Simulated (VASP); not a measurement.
Write the native input for VASP 6.6.1 that does the following.

| Item | Value |
| --- | --- |
| Task | single point |
| Functional | PBE |
| Potentials or basis | VASP PAW PBE potentials, release 64 (Al, N) |
| Cutoff | 520 eV |
| k mesh | 9 × 9 × 1 |
| Occupations | gaussian, width 0.02 eV |
| Spin | no spin polarisation |
| Dipole correction | yes |
| Further INCAR settings | ALGO = Normal; EDIFF = 1e-06; NBANDS = 11; NELMDL = -8 |

The structure of AlN lies in POSCAR:

```
AlN
1.0
    3.0820000000      0.0000000000      0.0000000000
   -1.5410000000      2.6690902944      0.0000000000
    0.0000000000      0.0000000000     28.0000000000
Al N
1 1
Direct
    0.3333333333      0.6666666667      0.5153035714
    0.6666666667      0.3333333333      0.4846964286
```

These files were run (other wordings do the same):

INCAR

```
SYSTEM = AlN
PREC     = Accurate       ! precision mode
ENCUT    = 520            ! plane-wave cutoff, eV
EDIFF    = 1E-6           ! SCF threshold, eV
ISMEAR   = 0              ! smearing method
SIGMA    = 0.02           ! smearing width, eV
LREAL    = .FALSE.        ! projectors in reciprocal space
LASPH    = .TRUE.         ! aspherical terms in the spheres
NELM     = 120            ! most SCF steps
ALGO     = Normal         ! electronic algorithm
ISIF     = 2              ! what is computed and relaxed
LWAVE    = .FALSE.        ! write WAVECAR
LCHARG   = .FALSE.        ! write CHGCAR
LDIPOL   = .TRUE.       
IDIPOL   = 3            
DIPOL    = 0.5 0.5 0.500
GGA      = PE             ! functional
NBANDS   = 11             ! bands
GGA_COMPAT= .FALSE.      
NELMDL   = -8
```

KPOINTS

```
regular mesh
0
G
  9 9 1
  0 0 0
```

Potentials or basis: VASP PAW PBE potentials, release 64 (Al, N).

The run is started by

```console
$ cat potpaw_PBE.64/Al/POTCAR potpaw_PBE.64/N/POTCAR > POTCAR
$ mpirun -np 1 vasp_std > vasp.out
```

It gave:

The largest force is 5.301 eV/Å and the band gap on the k mesh is 0.08 eV.

Caveat: semilocal functionals underestimate gaps, and a narrow one can read as zero.

Wall time 74 s on 1 thread of Intel(R) Xeon(R) Platinum 8375C CPU @ 2.90GHz (Ice Lake), with other jobs on the host, peak memory 0.33 GiB.
